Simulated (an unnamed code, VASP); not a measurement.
# Two plane-wave programs on NaHF2

```xyz
4
Lattice="1.6739 0.9664 4.8981 -1.6739 0.9664 4.8981 0.0000 -1.9329 4.8981" Properties=species:S:1:pos:R:3 pbc="T T T"
Na    0.0000    0.0000    0.0000
H     0.0000    0.0000    7.3472
F     0.0000    0.0000    6.1258
F     0.0000    0.0000    8.5686
```

Alike in both runs: task single point; functional PBEsol; dispersion D3(BJ); k mesh 9 × 9 × 9; occupations gaussian, width 0.05 eV; no spin polarisation.

```csv
,VASP,unnamed code
version,VASP 6.6.1,unnamed code
potentials or method,"VASP PAW PBE potentials, release 64 (Na_pv, H, F)","scalar-relativistic, plane waves, PAW"
plane-wave cutoff (eV),520,520
valence electrons in the cell,22,24
```

```csv
,VASP,unnamed code,unnamed code less VASP
gap on the k mesh at the Fermi level (eV),6.70,6.73,+0.024
least direct gap on the mesh (eV),6.88,6.91,+0.024
pressure (GPa),-5.0,-4.9,+0.05
"traceless stress, the component that is largest in VASP (GPa)",-10.54,-10.89,-0.348
rms of the force components (eV/Å),0.620,0.637,+0.0168
```

VASP's potentials were made for PBE, not for PBEsol. Atom by atom the forces differ by 0.017 eV/Å (rms over components). VASP's potentials hold 22 valence electrons a cell and the unnamed code's 24, so a difference there can come from the potentials and not from the codes.

Run times:

|  | VASP | unnamed code |
| --- | --- | --- |
| wall time | not given | 7 s |
| run on | 1 core | 1 thread |
| processor | virtual AMD Turin | Arm Neoverse N1 |
| launch command | `mpirun -np 1 vasp_std > vasp.out` | `dft run input.yaml --threads 1 --pin off --max-ram 2048MiB --backend cpu --events-out ev --progress --plain --runs-dir out` |

Each time is that of a single run on a host shared with other jobs, which can slow it. A time includes anything else that the run computed. The unnamed code was a development build. These times show the scale of the cost.
